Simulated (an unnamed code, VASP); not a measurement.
# Ba in VASP and in the unnamed code

The input INCAR:

```
PREC = Accurate ; ENCUT = 600
EDIFF = 1E-7 ; ISMEAR = -1
SIGMA = 0.1 ; LREAL = F
LASPH = T ; NELM = 100
ALGO = Normal ; ISIF = 3
LWAVE = F ; LCHARG = F
GGA = PE ; IBRION = 2
NSW = 80 ; EDIFFG = -0.01
```

KPOINTS

```
regular mesh
0
Gamma
  9 9 9
```

File POSCAR:

```
Ba
1.0
    0.0000000000      3.1498026247      3.1498026247
    3.1498026247      0.0000000000      3.1498026247
    3.1498026247      3.1498026247      0.0000000000
Ba
1
Direct
    0.0000000000      0.0000000000      0.0000000000
```

Input for the unnamed code:

```yaml
crystal:
  lattice:
    - [0.0, 3.1498026247, 3.1498026247]
    - [3.1498026247, 0.0, 3.1498026247]
    - [3.1498026247, 3.1498026247, 0.0]
  atoms:
    - { symbol: Ba, position: [0.0, 0.0, 0.0] }
hamiltonian:
  xc: pbe
  pseudopotentials:
    kind: paw
    paw:
      Ba: "pseudopotentials/Ba.paw"
basis:
  ecutwfc: 420
  fft_grid_basis: typed
kpoints:
  mp_grid: { grid: [9, 9, 9], shift: [0, 0, 0] }
magnetization:
  spin_polarized: false
scf:
  occupations: { method: fermi_dirac, width: 0.1 }
relax:
  max_steps: 60
  f_tol: 0.01
  cell: {}
```

Alike in both runs: task relaxation of cell and atoms; functional PBE; k mesh 9 × 9 × 9; occupations fermi-dirac, width 0.1 eV; no spin polarisation.

```csv
,VASP,unnamed code
version,VASP 6.6.1,unnamed code
potentials or method,"VASP PAW PBE potentials, release 64 (Ba_sv)","plane waves (420 eV) with PAW, scalar-relativistic"
plane-wave cutoff (eV),600,420
valence electrons in the cell,10,10
```

VASP gave:

```
relaxed volume (Å³/atom)                                                      : 64.54
relaxed length of the cell vector where the two differ most in proportion (Å) : 4.503
```

Which values does the unnamed code return?

Relaxed volume (Å³/atom): 64.17; relaxed length of the cell vector where the two differ most in proportion (Å): 4.494.

Neither program's run includes spin-orbit coupling.
